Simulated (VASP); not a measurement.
# InSb in VASP: further runs

The runs below take InSb through single point, with PBE+D3(BJ).

Program: VASP 6.6.1. These are calculated values, not measurements. Logs are shortened: lines on timing, memory, paths and dates and some standing lists are left out, and cuts for length are marked.

**1. The cell of the first run**

The cell holds a slab with vacuum, 2 atoms: a = 4.878 Å, b = 4.878 Å, c = 28.000 Å, α = 90.00°, β = 90.00°, γ = 120.00°.

**2. Single point, PBE+D3(BJ)**

Input file INCAR:

```
ALGO     = Normal         # electronic algorithm
DIPOL    = 0.5 0.5 0.500
EDIFF    = 1E-6           # SCF threshold, eV
ENCUT    = 400            # plane-wave cutoff, eV
GGA      = PE             # functional
GGA_COMPAT= F            
IDIPOL   = 3            
ISIF     = 2              # what is computed and relaxed
ISMEAR   = 0              # smearing method
IVDW     = 12             # dispersion correction
LASPH    = T              # aspherical terms in the spheres
LCHARG   = F              # write CHGCAR
LDIPOL   = T            
LREAL    = F              # projectors in reciprocal space
LWAVE    = F              # write WAVECAR
NBANDS   = 16             # bands
NELM     = 120            # most SCF steps
NELMDL   = -8           
PREC     = Accurate       # precision mode
SIGMA    = 0.02           # smearing width, eV
```

Input file KPOINTS:

```
k-points
0
Gamma
  9 9 1
```

Input file POSCAR:

```
InSb
1.0
    4.8780000000      0.0000000000      0.0000000000
   -2.4390000000      4.2244719196      0.0000000000
    0.0000000000      0.0000000000     28.0000000000
In Sb
1 1
Direct
    0.3333333333      0.6666666667      0.5029642857
    0.6666666667      0.3333333333      0.4970357143
```

Potentials or basis: VASP PAW PBE potentials, release 64 (In_d, Sb).

On the command line:

```console
> cat potpaw_PBE.64/In_d/POTCAR potpaw_PBE.64/Sb/POTCAR > POTCAR
> mpirun -np 1 vasp_std > vasp.out
```

OUTCAR:

```text
EDIFF = 1E-6
   ENCUT = 400
   GGA = PE
   ISIF = 2
   ISMEAR = 0
   IVDW = 12
   LASPH = T
   LREAL = F
   NELM = 120
   NELMDL = -8
   PREC = Accurate
 IVDW          = 12

 ion  position               nearest neighbor table
   1  0.333  0.667  0.503-   2 2.82   2 2.82   2 2.82
   2  0.667  0.333  0.497-   1 2.82   1 2.82   1 2.82

  LATTYP: Found a hexagonal cell.
 ALAT       =     4.8780000000
 C/A-ratio  =     5.7400574006

  Lattice vectors:

 A1 = (   4.8780000000,   0.0000000000,   0.0000000000)
 A2 = (  -2.4390000000,   4.2244719196,   0.0000000000)
 A3 = (   0.0000000000,   0.0000000000,  28.0000000000)

Analysis of symmetry for initial positions (statically):
=====================================================================
 Subroutine PRICEL returns:
 Original cell was already a primitive cell.

 Routine SETGRP: Setting up the symmetry group for a
 hexagonal supercell.

 Subroutine GETGRP returns: Found  6 space group operations
 (whereof  6 operations were pure point group operations)
 out of a pool of 24 trial point group operations.

The static configuration has the point symmetry C_3v.

Analysis of symmetry for dynamics (positions and initial velocities):
=====================================================================
 Subroutine PRICEL returns:
 Original cell was already a primitive cell.

 Routine SETGRP: Setting up the symmetry group for a
 hexagonal supercell.

 Subroutine GETGRP returns: Found  6 space group operations
 (whereof  6 operations were pure point group operations)
 out of a pool of 24 trial point group operations.

The dynamic configuration has the point symmetry C_3v.

 Subroutine INISYM returns: Found  6 space group operations
 (whereof  6 operations are pure point group operations),
 and found     1 'primitive' translations

----------------------------------------------------------------------------------------

                                     Primitive cell

  volume of cell :     576.9953

  direct lattice vectors                    reciprocal lattice vectors
     4.878000000  0.000000000  0.000000000     0.205002050  0.118357989  0.000000000
    -2.439000000  4.224471920  0.000000000     0.000000000  0.236715978  0.000000000
     0.000000000  0.000000000 28.000000000     0.000000000  0.000000000  0.035714286

  length of vectors
     4.878000000  4.878000000 28.000000000     0.236715978  0.236715978  0.035714286

  position of ions in fractional coordinates (direct lattice)
     0.333333333  0.666666667  0.502964286
     0.666666667  0.333333333  0.497035714

  ion indices of the primitive-cell ions
   primitive index   ion index
                 1           1
                 2           2

----------------------------------------------------------------------------------------

 KPOINTS: k-points

Automatic generation of k-mesh.
 Grid dimensions read from file:
 generate k-points for:    9    9    1

 Generating k-lattice:

  Cartesian coordinates                     Fractional coordinates (reciprocal lattice)
     0.022778006  0.013150888  0.000000000     0.111111111  0.000000000  0.000000000
     0.000000000  0.026301775  0.000000000     0.000000000  0.111111111  0.000000000
     0.000000000  0.000000000  0.035714286     0.000000000  0.000000000  1.000000000

  Length of vectors
     0.026301775  0.026301775  0.035714286

  Shift w.r.t. Gamma in fractional coordinates (k-lattice)
     0.000000000  0.000000000  0.000000000

 Subroutine IBZKPT returns following result:
 ===========================================

 Found     12 irreducible k-points:

 Following reciprocal coordinates:
            Coordinates               Weight
  0.000000  0.000000  0.000000      1.000000
  0.111111 -0.000000  0.000000      6.000000
  0.222222 -0.000000  0.000000      6.000000
  0.333333 -0.000000  0.000000      6.000000
  0.444444 -0.000000  0.000000      6.000000
  0.111111  0.111111  0.000000      6.000000
  0.222222  0.111111  0.000000     12.000000
  0.333333  0.111111  0.000000     12.000000
  0.444444  0.111111  0.000000      6.000000
  0.222222  0.222222  0.000000      6.000000
  0.333333  0.222222  0.000000     12.000000
  0.333333  0.333333  0.000000      2.000000
   k-points           NKPTS =     12   k-points in BZ     NKDIM =     12   number of bands    NBANDS=     16
   number of dos      NEDOS =    301   number of ions     NIONS =      2
   total plane-waves  NPLWV = 196608
   dimension x,y,z NGX =    32 NGY =   32 NGZ =  192
   dimension x,y,z NGXF=    64 NGYF=   64 NGZF=  384
   ions per type =               1   1
   NGX,Y,Z   is equivalent  to a cutoff of  10.91, 10.91, 11.40 a.u.
   NGXF,Y,Z  is equivalent  to a cutoff of  21.81, 21.81, 22.80 a.u.
 SYSTEM =  unknown system
   PREC   = accura    normal or accurate (medium, high low for compatibility)
   ISTART =      0    job   : 0-new  1-cont  2-samecut
   ICHARG =      2    charge: 1-file 2-atom 10-const
   ISPIN  =      1    spin polarized calculation?
   LNONCOLLINEAR =      F non collinear calculations
   LSORBIT =      F    spin-orbit coupling
   LASPH  =      T    aspherical Exc in radial PAW
   ENCUT  =  400.0 eV  29.40 Ry    5.42 a.u.   7.95  7.95 45.66*2*pi/ulx,y,z
   NELM   =    120;   NELMIN=  2; NELMDL= -8     # of ELM steps
   EDIFF  = 0.1E-05   stopping-criterion for ELM
   LREAL  =      F    real-space projection
   EDIFFG = 0.1E-04   stopping-criterion for IOM
   NSW    =      0    number of steps for IOM
   IBRION =     -1    ionic relax: 0-MD 1-quasi-New 2-CG
   NFREE  =      0    steps in history (QN), initial steepest desc. (CG)
   ISIF   =      2    stress and relaxation
   ISYM   =      2    0-nonsym 1-usesym 2-fastsym
   POTIM  = 0.5000    time-step for ionic-motion
   TEBEG  =    0.0;   TEEND  =   0.0 temperature during run
   PSTRESS=    0.0 pullay stress
   NELECT =      18.0000    total number of electrons
   NUPDOWN=      -1.0000    fix difference up-down
   EMIN   =  10.00;   EMAX   =-10.00  energy-range for DOS
   EFERMI =   0.00;   METHOD = LEGACY
   ISMEAR =     0;   SIGMA  =   0.02  broadening in eV -4-tet -1-fermi 0-gaus
   EFERMI_NEDOS =   21; number of points for ismear=-14 and -15
   IALGO  =     38    algorithm
   IMIX   =      4    mixing-type and parameters
     AMIX     =   0.40;   BMIX     =  1.00
     AMIX_MAG =   1.60;   BMIX_MAG =  1.00
  volume/ion in A,a.u.               =     288.50      1946.88
  Fermi-wavevector in a.u.,A,eV,Ry     =   0.515357  0.973884  3.613611  0.265593
  Thomas-Fermi vector in A             =   1.530763
   LORBIT       =      0    0 simple, 1 ext, 2 COOP (PROOUT), +10 PAW based schemes
   GGA     = PE    functional components
   LHFCALC =     F    Hartree Fock is set to
   AEXX    =    0.0000 exact exchange contribution
   IVDW    =    12    specifies the selected vdW correction
   LEPSILON=     F    determine dielectric tensor
   LRPA    =     F    only Hartree local field effects (RPA)
 non-spin polarized calculation
 Gauss-broadening in eV      SIGMA  =   0.02
  energy-cutoff  :      400.00
  volume of cell :      577.00
 maximum number of plane-waves:     10554
 NGX is ok and might be reduce to    32
   NGX = 15   NGY = 15   NGZ = 91

 dipolmoment           0.000000      0.000000      0.000000 electrons x Angstroem

 number of electron      17.9999989 magnetization

 dipolmoment           0.000000      0.000000     -0.016957 electrons x Angstroem

 Free energy of the ion-electron system (eV)
  ---------------------------------------------------
  ext. energy  EPLUGINS =         0.00000000
  ---------------------------------------------------
  free energy    TOTEN  =        -6.00879637 eV

  energy without entropy =       -6.00851776  energy(sigma->0) =       -6.00865706

 E-fermi :  -3.6581     XC(G=0):  -1.5183

 val. band max:       -3.7947827709   @ k =   0.3333   0.2222   0.0000
 cond. band min:      -3.6580818622   @ k =   0.3333   0.3333   0.0000
 fundamental gap:      0.1367009088
 Fermi energy:        -3.6580818622

 k-point     1 :       0.0000    0.0000    0.0000
  band No.  band energies     occupation
      1     -18.4294      2.00000
      2     -18.3663      2.00000
      3     -18.3663      2.00000
      4     -18.3338      2.00000
      5     -18.3338      2.00000
      6     -13.1170      2.00000
[... 8 lines left out ...]
     15       1.1212      0.00000
     16       1.2554      0.00000

 k-point     2 :       0.1111   -0.0000    0.0000
  band No.  band energies     occupation
      1     -18.4271      2.00000
      2     -18.3674      2.00000
      3     -18.3635      2.00000
      4     -18.3345      2.00000
      5     -18.3337      2.00000
      6     -13.0415      2.00000
[... 8 lines left out ...]
     15       1.1532      0.00000
     16       1.3077      0.00000

 k-point     3 :       0.2222   -0.0000    0.0000
  band No.  band energies     occupation
      1     -18.4216      2.00000
      2     -18.3700      2.00000
      3     -18.3566      2.00000
      4     -18.3363      2.00000
      5     -18.3335      2.00000
      6     -12.8271      2.00000
[... 8 lines left out ...]
     15       1.3864      0.00000
     16       1.6030      0.00000

 k-point     4 :       0.3333   -0.0000    0.0000
  band No.  band energies     occupation
      1     -18.4160      2.00000
      2     -18.3723      2.00000
      3     -18.3492      2.00000
      4     -18.3384      2.00000
      5     -18.3326      2.00000
      6     -12.5240      2.00000
[... 8 lines left out ...]
     15       2.1173      0.00000
     16       2.1859      0.00000
[... 96 lines left out ...]
 k-point    10 :       0.2222    0.2222    0.0000
  band No.  band energies     occupation
      1     -18.4097      2.00000
      2     -18.3776      2.00000
      3     -18.3462      2.00000
      4     -18.3387      2.00000
      5     -18.3323      2.00000
      6     -12.3663      2.00000
[... 8 lines left out ...]
     15       2.3691      0.00000
     16       2.4545      0.00000

 k-point    11 :       0.3333    0.2222    0.0000
  band No.  band energies     occupation
      1     -18.4030      2.00000
      2     -18.3824      2.00000
      3     -18.3439      2.00000
      4     -18.3394      2.00000
      5     -18.3311      2.00000
      6     -12.1483      2.00000
[... 8 lines left out ...]
     15       2.8466      0.00000
     16       2.9976      0.00000

 k-point    12 :       0.3333    0.3333    0.0000
  band No.  band energies     occupation
      1     -18.3935      2.00000
      2     -18.3911      2.00000
      3     -18.3434      2.00000
      4     -18.3395      2.00000
      5     -18.3308      2.00000
      6     -12.0648      2.00000
[... 8 lines left out ...]
     15       2.5389      0.00000
     16       2.9216      0.00000

------------------------ aborting loop because EDIFF is reached ----------------------------------------

 vacuum level on the upper side and lower side of the slab       (xc-potential included)        -0.078         0.067

 Edisp (eV)   -0.25182

 E8    (eV) :    -0.1282

  FORCE on cell =-STRESS in cart. coord.  units (eV):
  Direction    XX          YY          ZZ          XY          YZ          ZX
  --------------------------------------------------------------------------------------
  -------------------------------------------------------------------------------------
  Total      -1.65716    -1.65716     0.01538    -0.00000     0.00000     0.00000
  in kB      -4.60153    -4.60153     0.04272    -0.00000     0.00000     0.00000
  external pressure =       -3.05 kB  Pullay stress =        0.00 kB

 VOLUME and BASIS-vectors are now :
 -----------------------------------------------------------------------------
  energy-cutoff  :      400.00
  volume of cell :      577.00
      direct lattice vectors                 reciprocal lattice vectors
     4.878000000  0.000000000  0.000000000     0.205002050  0.118357989  0.000000000
    -2.439000000  4.224471920  0.000000000     0.000000000  0.236715978  0.000000000
     0.000000000  0.000000000 28.000000000     0.000000000  0.000000000  0.035714286

 POSITION                                       TOTAL-FORCE (eV/Angst)
 -----------------------------------------------------------------------------------
     -0.00000      2.81631     14.08300         0.000000      0.000000      0.210938
      2.43900      1.40816     13.91700        -0.000000     -0.000000     -0.210938
 -----------------------------------------------------------------------------------
    total drift:                                0.000000     -0.000000      0.001043

  FREE ENERGIE OF THE ION-ELECTRON SYSTEM (eV)
  ---------------------------------------------------
  free  energy   TOTEN  =        -6.2606160109 eV

  energy  without entropy=       -6.2603373988  energy(sigma->0) =       -6.26047670

 vacuum level on the upper side and lower side of the slab         1.088         1.236
```

Wall time 1.7 min (1 thread of Intel Xeon 8481C, shared host); peak memory 0.46 GiB.

Results:

| Quantity | Value |
| --- | --- |
| Free energy | -6.2606 eV |
| Largest force | 0.211 eV/Å |
| Band gap on the k mesh | zero (bands 9 and 10 overlap by 0.83 eV) |
| Dispersion energy per atom | -0.126 eV |

Forces in eV/Å, atoms in the order of the input:
```
In   0.000  0.000  0.211
Sb   0.000  0.000 -0.211
```

Caveat: spin-orbit coupling is left out, which moves the levels of the heavy elements.

(Part 1 of 2 ends here.)

The gap in the log of VASP goes by the Fermi energy; the results here count the filled bands.